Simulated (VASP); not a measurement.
Write the native input for VASP 6.6.1 that does the following.

| Property | Result |
| --- | --- |
| Task | single point |
| Functional | LDA |
| Potentials or basis | VASP PAW LDA potentials, release 64 (La, Hg) |
| Cutoff | 520 eV |
| k mesh | 8 × 8 × 9 |
| Occupations | fermi-dirac, width 0.08 eV |
| Spin | no spin polarisation |
| Dipole correction | no |
| Further INCAR settings | ALGO = Normal; EDIFF = 1e-06; NBANDS = 24 |

The structure of LaHg2 lies in POSCAR:

```
LaHg2
1.0
    5.0571582545      0.0000000000      0.0000000000
   -2.5285791273      4.3796275194      0.0000000000
    0.0000000000      0.0000000000      3.6400000000
La Hg
1 2
Direct
    0.0000000000      0.0000000000      0.0000000000
    0.3333333333      0.6666666667      0.5000000000
    0.6666666667      0.3333333333      0.5000000000
```

This cell differs from its parent crystal: equal xx and yy strain of +2 %.

The input as run:

INCAR

```
PREC     = Accurate       # precision mode
ENCUT    = 520            # plane-wave cutoff, eV
EDIFF    = 1E-6           # SCF threshold, eV
ISMEAR   = -1             # smearing method
SIGMA    = 0.08           # smearing width, eV
LREAL    = F              # projectors in reciprocal space
LASPH    = T              # aspherical terms in the spheres
NELM     = 80             # most SCF steps
ALGO     = Normal         # electronic algorithm
ISIF     = 2              # what is computed and relaxed
LWAVE    = F              # write WAVECAR
LCHARG   = F              # write CHGCAR
GGA      = CA             # functional
NBANDS   = 24             # bands
```

KPOINTS

```
Automatic mesh
0
Gamma
  8 8 9
```

Potentials or basis: VASP PAW LDA potentials, release 64 (La, Hg).

The run is started by

```sh
$ cat potpaw_LDA.64/La/POTCAR potpaw_LDA.64/Hg/POTCAR > POTCAR
$ mpirun -np 1 vasp_std > vasp.out
```

It gave:

The pressure is -5.2 GPa. The band gap on the k mesh is zero (an odd number of electrons rules out a gap without spin polarisation).

Caveat: the cell differs from its parent crystal (equal xx and yy strain of +2 %); the cell stands under tension; spin-orbit coupling is left out, which moves the levels of the heavy elements.

Run time: 57 s on 1 thread of Intel(R) Xeon(R) 6975P-C (Granite Rapids), on a shared host, peak memory 0.24 GiB.
